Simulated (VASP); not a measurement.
# CsBr (Fm-3m) in VASP: settings compared, part 2 of 2

VASP 6.6.1.

### Step 3. Single point, PBE+D3(BJ)

This run uses another cell than the first one, of 49.07 Å³/atom, 1.011 times its volume.

Input file INCAR:

```
  PREC = Accurate
  ENCUT = 500
  EDIFF = 1E-6
  ISMEAR = -1
  SIGMA = 0.05
  LREAL = False
  LASPH = True
  NELM = 120
  ALGO = Normal
  ISIF = 2
  LWAVE = False
  LCHARG = False
  GGA = PE
  IVDW = 12
  NBANDS = 15
  GGA_COMPAT = False
```

Input file KPOINTS:

```
Automatic mesh
0
Gamma
  6 6 6
```

Input file POSCAR:

```
CsBr
1.0
    0.0000000000      3.6610350593      3.6610350593
    3.6610350593      0.0000000000      3.6610350593
    3.6610350593      3.6610350593      0.0000000000
Cs Br
1 1
Direct
    0.0000000000      0.0000000000      0.0000000000
    0.5000000000      0.5000000000      0.5000000000
```

Potentials or basis: VASP PAW PBE potentials, release 64 (Cs_sv, Br).

Run with:

```
$ cat potpaw_PBE.64/Cs_sv/POTCAR potpaw_PBE.64/Br/POTCAR > POTCAR
$ mpirun -np 1 vasp_std > vasp.out
```

OUTCAR:

```text
PREC = Accurate
   ENCUT = 500
   EDIFF = 1E-6
   ISMEAR = -1
   LREAL = False
   LASPH = True
   NELM = 120
   ISIF = 2
   GGA = PE
   IVDW = 12
 IVDW          = 12

 ion  position               nearest neighbor table
   1  0.000  0.000  0.000-
   2  0.500  0.500  0.500-

  LATTYP: Found a face centered cubic cell.
 ALAT       =     7.3220701186

  Lattice vectors:

 A1 = (   0.0000000000,   3.6610350593,   3.6610350593)
 A2 = (   3.6610350593,   0.0000000000,   3.6610350593)
 A3 = (   3.6610350593,   3.6610350593,   0.0000000000)

Analysis of symmetry for initial positions (statically):
=====================================================================
 Subroutine PRICEL returns:
 Original cell was already a primitive cell.

 Routine SETGRP: Setting up the symmetry group for a
 face centered cubic supercell.

 Subroutine GETGRP returns: Found 48 space group operations
 (whereof 48 operations were pure point group operations)
 out of a pool of 48 trial point group operations.

The static configuration has the point symmetry O_h .

Analysis of symmetry for dynamics (positions and initial velocities):
=====================================================================
 Subroutine PRICEL returns:
 Original cell was already a primitive cell.

 Routine SETGRP: Setting up the symmetry group for a
 face centered cubic supercell.

 Subroutine GETGRP returns: Found 48 space group operations
 (whereof 48 operations were pure point group operations)
 out of a pool of 48 trial point group operations.

The dynamic configuration has the point symmetry O_h .

 Subroutine INISYM returns: Found 48 space group operations
 (whereof 48 operations are pure point group operations),
 and found     1 'primitive' translations

----------------------------------------------------------------------------------------

                                     Primitive cell

  volume of cell :      98.1390

  direct lattice vectors                    reciprocal lattice vectors
     0.000000000  3.661035059  3.661035059    -0.136573398  0.136573398  0.136573398
     3.661035059  0.000000000  3.661035059     0.136573398 -0.136573398  0.136573398
     3.661035059  3.661035059  0.000000000     0.136573398  0.136573398 -0.136573398

  length of vectors
     5.177485433  5.177485433  5.177485433     0.236552065  0.236552065  0.236552065

  position of ions in fractional coordinates (direct lattice)
     0.000000000  0.000000000  0.000000000
     0.500000000  0.500000000  0.500000000

  ion indices of the primitive-cell ions
   primitive index   ion index
                 1           1
                 2           2

----------------------------------------------------------------------------------------

 KPOINTS: Automatic mesh

Automatic generation of k-mesh.
 Grid dimensions read from file:
 generate k-points for:    6    6    6

 Generating k-lattice:

  Cartesian coordinates                     Fractional coordinates (reciprocal lattice)
    -0.022762233  0.022762233  0.022762233     0.166666667  0.000000000  0.000000000
     0.022762233 -0.022762233  0.022762233     0.000000000  0.166666667  0.000000000
     0.022762233  0.022762233 -0.022762233     0.000000000  0.000000000  0.166666667

  Length of vectors
     0.039425344  0.039425344  0.039425344

  Shift w.r.t. Gamma in fractional coordinates (k-lattice)
     0.000000000  0.000000000  0.000000000

 Subroutine IBZKPT returns following result:
 ===========================================

 Found     16 irreducible k-points:

 Following reciprocal coordinates:
            Coordinates               Weight
  0.000000  0.000000  0.000000      1.000000
  0.166667  0.000000  0.000000      8.000000
  0.333333  0.000000  0.000000      8.000000
  0.500000  0.000000  0.000000      4.000000
  0.166667  0.166667  0.000000      6.000000
  0.333333  0.166667  0.000000     24.000000
[... 8 lines left out ...]
 -0.333333  0.333333  0.166667     24.000000
 -0.333333  0.500000  0.166667     12.000000
   k-points           NKPTS =     16   k-points in BZ     NKDIM =     16   number of bands    NBANDS=     15
   number of dos      NEDOS =    301   number of ions     NIONS =      2
   total plane-waves  NPLWV =  64000
   dimension x,y,z NGX =    40 NGY =   40 NGZ =   40
   dimension x,y,z NGXF=    80 NGYF=   80 NGZF=   80
   ions per type =               1   1
   NGX,Y,Z   is equivalent  to a cutoff of  12.84, 12.84, 12.84 a.u.
   NGXF,Y,Z  is equivalent  to a cutoff of  25.69, 25.69, 25.69 a.u.
 SYSTEM =  unknown system
   PREC   = accura    normal or accurate (medium, high low for compatibility)
   ISTART =      0    job   : 0-new  1-cont  2-samecut
   ICHARG =      2    charge: 1-file 2-atom 10-const
   ISPIN  =      1    spin polarized calculation?
   LNONCOLLINEAR =      F non collinear calculations
   LSORBIT =      F    spin-orbit coupling
   LASPH  =      T    aspherical Exc in radial PAW
   ENCUT  =  500.0 eV  36.75 Ry    6.06 a.u.   9.44  9.44  9.44*2*pi/ulx,y,z
   NELM   =    120;   NELMIN=  2; NELMDL= -5     # of ELM steps
   EDIFF  = 0.1E-05   stopping-criterion for ELM
   LREAL  =      F    real-space projection
   EDIFFG = 0.1E-04   stopping-criterion for IOM
   NSW    =      0    number of steps for IOM
   IBRION =     -1    ionic relax: 0-MD 1-quasi-New 2-CG
   NFREE  =      0    steps in history (QN), initial steepest desc. (CG)
   ISIF   =      2    stress and relaxation
   ISYM   =      2    0-nonsym 1-usesym 2-fastsym
   POTIM  = 0.5000    time-step for ionic-motion
   TEBEG  =    0.0;   TEEND  =   0.0 temperature during run
   PSTRESS=    0.0 pullay stress
   NELECT =      16.0000    total number of electrons
   NUPDOWN=      -1.0000    fix difference up-down
   EMIN   =  10.00;   EMAX   =-10.00  energy-range for DOS
   EFERMI =   0.00;   METHOD = LEGACY
   ISMEAR =    -1;   SIGMA  =   0.05  broadening in eV -4-tet -1-fermi 0-gaus
   EFERMI_NEDOS =   21; number of points for ismear=-14 and -15
   IALGO  =     38    algorithm
   IMIX   =      4    mixing-type and parameters
     AMIX     =   0.40;   BMIX     =  1.00
     AMIX_MAG =   1.60;   BMIX_MAG =  1.00
  volume/ion in A,a.u.               =      49.07       331.14
  Fermi-wavevector in a.u.,A,eV,Ry     =   0.894336  1.690051 10.882453  0.799838
  Thomas-Fermi vector in A             =   2.016529
   LORBIT       =      0    0 simple, 1 ext, 2 COOP (PROOUT), +10 PAW based schemes
   GGA     = PE    functional components
   LHFCALC =     F    Hartree Fock is set to
   AEXX    =    0.0000 exact exchange contribution
   IVDW    =    12    specifies the selected vdW correction
   LEPSILON=     F    determine dielectric tensor
   LRPA    =     F    only Hartree local field effects (RPA)
 non-spin polarized calculation
  energy-cutoff  :      500.00
  volume of cell :       98.14
 maximum number of plane-waves:      2523
 NGX is ok and might be reduce to    40
   NGX = 19   NGY = 19   NGZ = 19

 number of electron      15.9999997 magnetization

 Free energy of the ion-electron system (eV)
  ---------------------------------------------------
  ext. energy  EPLUGINS =         0.00000000
  ---------------------------------------------------
  free energy    TOTEN  =        -6.10176542 eV

  energy without entropy =       -6.10176542  energy(sigma->0) =       -6.10176542

 E-fermi :  -0.4888     XC(G=0):  -6.9942

 val. band max:       -1.6036201450   @ k =   0.0000   0.0000   0.0000
 cond. band min:       2.7264215225   @ k =   0.0000   0.0000   0.0000
 fundamental gap:      4.3300416676
 Fermi energy:        -0.4888153541

 k-point     1 :       0.0000    0.0000    0.0000
  band No.  band energies     occupation
      1     -20.9885      2.00000
      2     -13.6311      2.00000
      3      -7.7506      2.00000
      4      -7.7506      2.00000
      5      -7.7506      2.00000
      6      -1.6036      2.00000
      7      -1.6036      2.00000
      8      -1.6036      2.00000
      9       2.7264      0.00000
     10       4.8589      0.00000
     11       4.8589      0.00000
     12       4.8589      0.00000
     13       5.6224      0.00000
     14       5.6224      0.00000
[... 257 lines left out ...]
      2     -13.6350      2.00000
      3      -7.9923      2.00000
      4      -7.9070      2.00000
      5      -7.7887      2.00000
      6      -1.9152      2.00000
      7      -1.7207      2.00000
      8      -1.6765      2.00000
      9       4.0987      0.00000
     10       5.6018      0.00000
     11       5.6234      0.00000
     12       6.6905      0.00000
     13       7.2943      0.00000
     14       7.7880      0.00000
     15       8.7031      0.00000

------------------------ aborting loop because EDIFF is reached ----------------------------------------

 Edisp (eV)   -0.34297

 E8    (eV) :    -0.1747

  FORCE on cell =-STRESS in cart. coord.  units (eV):
  Direction    XX          YY          ZZ          XY          YZ          ZX
  --------------------------------------------------------------------------------------
  -------------------------------------------------------------------------------------
  Total      -0.13738    -0.13738    -0.13738     0.00000    -0.00000     0.00000
  in kB      -2.24281    -2.24281    -2.24281     0.00000    -0.00000     0.00000
  external pressure =       -2.24 kB  Pullay stress =        0.00 kB

 VOLUME and BASIS-vectors are now :
 -----------------------------------------------------------------------------
  energy-cutoff  :      500.00
  volume of cell :       98.14
      direct lattice vectors                 reciprocal lattice vectors
     0.000000000  3.661035059  3.661035059    -0.136573398  0.136573398  0.136573398
     3.661035059  0.000000000  3.661035059     0.136573398 -0.136573398  0.136573398
     3.661035059  3.661035059  0.000000000     0.136573398  0.136573398 -0.136573398

 POSITION                                       TOTAL-FORCE (eV/Angst)
 -----------------------------------------------------------------------------------
      0.00000      0.00000      0.00000        -0.000000      0.000000      0.000000
      3.66104      3.66104      3.66104         0.000000     -0.000000     -0.000000
 -----------------------------------------------------------------------------------
    total drift:                                0.000000     -0.000000      0.000000

  FREE ENERGIE OF THE ION-ELECTRON SYSTEM (eV)
  ---------------------------------------------------
  free  energy   TOTEN  =        -6.4447380624 eV

  energy  without entropy=       -6.4447380623  energy(sigma->0) =       -6.44473806
```

stdout:

```text
POSCAR found type information on POSCAR CsBr
 POSCAR found :  2 types and       2 ions
 scaLAPACK will be used
 LDA part: xc-table for (Slater+PW92), standard interpolation
 POSCAR, INCAR and KPOINTS ok, starting setup
 FFT: planning ... GRIDC
 FFT: planning ... GRID_SOFT
 FFT: planning ... GRID
 WAVECAR not read
 entering main loop
```

It took 50 s on 1 thread of Intel Xeon 8259CL, shared host; peak memory 0.24 GiB.

Results:

* Free energy: -6.4447 eV
* Pressure: -0.2 GPa
* Band gap on the k mesh: 4.33 eV, direct
* Dispersion energy per atom: -0.171 eV

Levels at points of the mesh, in eV from the valence-band top:
```csv
k point,band 6,band 7,band 8,band 9,band 10,band 11
"(0.00, 0.00, 0.00)",0.00,0.00,0.00,4.33,6.46,6.46
"(0.50, 0.00, 0.00)",-0.69,-0.34,-0.34,6.71,6.90,8.15
"(0.50, 0.50, 0.00)",-0.12,-0.03,-0.03,5.09,6.66,8.12
```

Caveat: three body term missing; spin-orbit coupling is left out, which moves the levels of the heavy elements. A hybrid or GW would open this gap; PBE tends to underestimate it.

### Step 4. Single point, PBE

This run uses another cell than the first one, of 50.42 Å³/atom, 1.039 times its volume.

Input file INCAR:

```
SYSTEM = CsBr
ALGO = Normal
EDIFF = 1E-6
ENCUT = 500
GGA = PE
GGA_COMPAT = .False.
ISIF = 2
ISMEAR = -1
LASPH = .True.
LCHARG = .False.
LREAL = .False.
LWAVE = .False.
NBANDS = 15
NELM = 120
PREC = Accurate
SIGMA = 0.05
```

Input file KPOINTS:

```
k-points
0
Gamma
  6 6 6
  0 0 0
```

Input file POSCAR:

```
CsBr
1.0
    0.0000000000      3.6942048169      3.6942048169
    3.6942048169      0.0000000000      3.6942048169
    3.6942048169      3.6942048169      0.0000000000
Cs Br
1 1
Direct
    0.0000000000      0.0000000000      0.0000000000
    0.5000000000      0.5000000000      0.5000000000
```

Run with:

```
$ cat potpaw_PBE.64/Cs_sv/POTCAR potpaw_PBE.64/Br/POTCAR > POTCAR
$ mpirun -np 1 vasp_std > vasp.out
```

Wall time 54 s (1 thread of Intel Xeon 8259CL, shared host); peak memory 0.24 GiB.

Results (log left out):

```yaml
Free_energy: -6.1049 eV
Pressure: 0.0 GPa
Band_gap_on_the_k_mesh: 4.26 eV, direct
```

Levels at points of the mesh, in eV from the valence-band top:
| k point | band 5 | band 6 | band 7 | band 8 | band 9 | band 10 | band 11 | band 12 |
| --- | --- | --- | --- | --- | --- | --- | --- | --- |
| (0.00, 0.00, 0.00) | -6.21 | 0.00 | 0.00 | 0.00 | 4.26 | 6.45 | 6.45 | 6.45 |
| (0.50, 0.00, 0.00) | -6.21 | -0.66 | -0.32 | -0.32 | 6.63 | 6.82 | 8.07 | 8.07 |
| (0.50, 0.50, 0.00) | -6.31 | -0.14 | -0.04 | -0.04 | 5.11 | 6.56 | 8.06 | 8.48 |

Caveat: spin-orbit coupling is left out, which moves the levels of the heavy elements.

### Step 5. Overview

```tsv
level	cell	gap on the mesh (eV)	pressure (GPa)
PBE+D4	a = 5.159 Å, angles 60.0°, 2 atoms	4.36	0.0
PBE+D3(BJ)	a = 5.177 Å, angles 60.0°, 2 atoms	4.33	-0.2
PBE	a = 5.224 Å, angles 60.0°, 2 atoms	4.26	0.0
```

Alike in all rows: task single point; potentials or basis VASP PAW PBE potentials, release 64 (Cs_sv, Br); no spin polarisation; k mesh 6 × 6 × 6; cutoff (eV) 500; smearing fermi-dirac 0.05 eV.

Caveats: spin-orbit coupling is left out, which moves the levels of the heavy elements; three body term missing (some runs).

Total energies depend on the potentials used, so only differences within one code and one set of settings carry meaning.
